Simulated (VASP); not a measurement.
Input of a VASP 6.6.1 run:

Contents of INCAR:

```
SYSTEM = Cd16Te16O
PREC     = Accurate       ! precision mode
ENCUT    = 520            ! plane-wave cutoff, eV
EDIFF    = 1E-6           ! SCF threshold, eV
ISMEAR   = -1             ! smearing method
SIGMA    = 0.01           ! smearing width, eV
LREAL    = Auto         
LASPH    = .True.         ! aspherical terms in the spheres
NELM     = 120            ! most SCF steps
ALGO     = Normal         ! electronic algorithm
ISIF     = 2              ! what is computed and relaxed
LWAVE    = .False.        ! write WAVECAR
LCHARG   = .False.        ! write CHGCAR
GGA      = PE             ! functional
NELECT   = 296.0        
NBANDS   = 169            ! bands
GGA_COMPAT= .False.
```

Contents of KPOINTS:

```
Automatic mesh
0
Gamma
  1 1 1
  0.25 0.25 0.25
```

POSCAR

```
Cd16Te16O
1.0
   -6.5562488700      6.5562488700     -6.5562488700
    6.5562488700      6.5562488700      6.5562488700
    6.5562488700     -6.5562488700     -6.5562488700
Cd Te O
16 16 1
Direct
    0.0124558267      0.0083214504      0.0195529490
   -0.0707782772      0.1768190200      0.6781195449
    0.0113134052      0.5018510684      0.4997751100
    0.0166763041      0.7444788318      0.2494700144
    0.2639809035      0.0096811456      0.7660376535
    0.2538003107      0.2590242582      0.4996761967
    0.3042920639      0.5512884077      0.2143836404
    0.2868818798      0.7256883615      0.0173276674
    0.4931930688      0.0037205726      0.4972035938
    0.4968760437      0.2635439920      0.2496198714
    0.4787782713      0.5340668223      0.0175890974
    0.5019266451      0.7496312446      0.7460523688
    0.7133531830     -0.0391720945      0.2328056836
    0.7606476049      0.2602520944      0.0196501845
    0.7620326194      0.5122000501      0.7661785877
    0.7551035811      0.7403677920      0.4960896947
   -0.0008340898     -0.0155643878      0.7531934187
   -0.0180290594      0.2298490387      0.4685454382
    0.0310310063      0.5024167882      0.2546052679
    0.0263123020      0.7563101399      0.0067543958
    0.2489412059      0.0066606685      0.5073475040
    0.2549440287      0.2785900194      0.2545620267
    0.1741978565      0.4214766027     -0.0868394430
    0.2576650968      0.7525820935      0.7603680243
    0.4963235936      0.0185666381      0.2546829038
    0.5084961792      0.2736083598      0.0069166075
    0.5047605827      0.5053012882      0.7602574428
    0.5141857893      0.7620786061      0.5060131282
    0.7502003200     -0.0020673407      0.0033000578
    0.7373433492      0.2475127977      0.7536387190
    0.7587675664      0.4965940227      0.5072225088
    0.7717332121      0.7441360291      0.2545633995
    0.4541995063      0.7009650017      0.1655652526
```

Potentials or basis: VASP PAW PBE potentials, release 64 (Cd, Te, O).

Run with:

```bash
$ cat potpaw_PBE.64/Cd/POTCAR potpaw_PBE.64/Te/POTCAR potpaw_PBE.64/O/POTCAR > POTCAR
$ mpirun -np 1 vasp_std > vasp.out
```

(1) Predict the largest force.

## Answers

(1) 0.090 eV/Å.

Caveat: the k points lie up to 0.68 Å⁻¹ apart; the cell carries a net charge on a neutralising background, which shifts energy and pressure.

Run time: the PBE single point behind this (33 atoms in its input) took 13 min of wall time on one MPI rank of virtual AMD Turin. The host was shared with other jobs.
